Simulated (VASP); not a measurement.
Set up this calculation in VASP 6.6.1, as the native input.

```yaml
Task: single point
Functional: PBE
Potentials_or_basis: VASP PAW PBE potentials, release 64 (Ba_sv, O, Hf_pv)
Cutoff: 600 eV
k_mesh: 6 × 6 × 6
Occupations: gaussian, width 0.02 eV
Spin: no spin polarisation
Dipole_correction: no
Further_INCAR_settings: ALGO = Normal; EDIFF = 1e-06; NBANDS = 27
```

The structure of BaHfO3 lies in POSCAR:

```
BaHfO3
1.0
    4.2272125058      0.0000000000      0.0000000000
    0.0000000000      4.2272125058      0.0000000000
    0.0000000000      0.0000000000      4.1963206198
Ba O Hf
1 3 1
Direct
    0.0000000000      0.0000000000      0.0000000000
    0.5000000000      0.5000000000      0.0000000000
    0.0000000000      0.5000000000      0.5000000000
    0.5000000000      0.0000000000      0.5000000000
    0.5000000000      0.5000000000      0.5000000000
```

The input as run:

INCAR

```
SYSTEM = BaHfO3
PREC = Accurate
ENCUT = 600
EDIFF = 1E-6
ISMEAR = 0
SIGMA = 0.02
LREAL = .FALSE.
LASPH = .TRUE.
NELM = 120
ALGO = Normal
ISIF = 2
LWAVE = .FALSE.
LCHARG = .FALSE.
GGA = PE
NBANDS = 27
GGA_COMPAT = .FALSE.
```

KPOINTS

```
Automatic mesh
0
G
  6 6 6
  0 0 0
```

Potentials or basis: VASP PAW PBE potentials, release 64 (Ba_sv, O, Hf_pv).

Command:

```console
$ cat potpaw_PBE.64/Ba_sv/POTCAR potpaw_PBE.64/O/POTCAR potpaw_PBE.64/Hf_pv/POTCAR > POTCAR
$ mpirun -np 1 vasp_std > vasp.out
```

Results of the run:

- Pressure: -1.9 GPa
- Band gap on the k mesh: 3.49 eV (least direct gap 3.73 eV)

Caveat: spin-orbit coupling is left out, which moves the levels of the heavy elements.

It took 120 s on 1 thread of Intel Xeon 8481C, with other jobs on the host, peak memory 0.27 GiB.
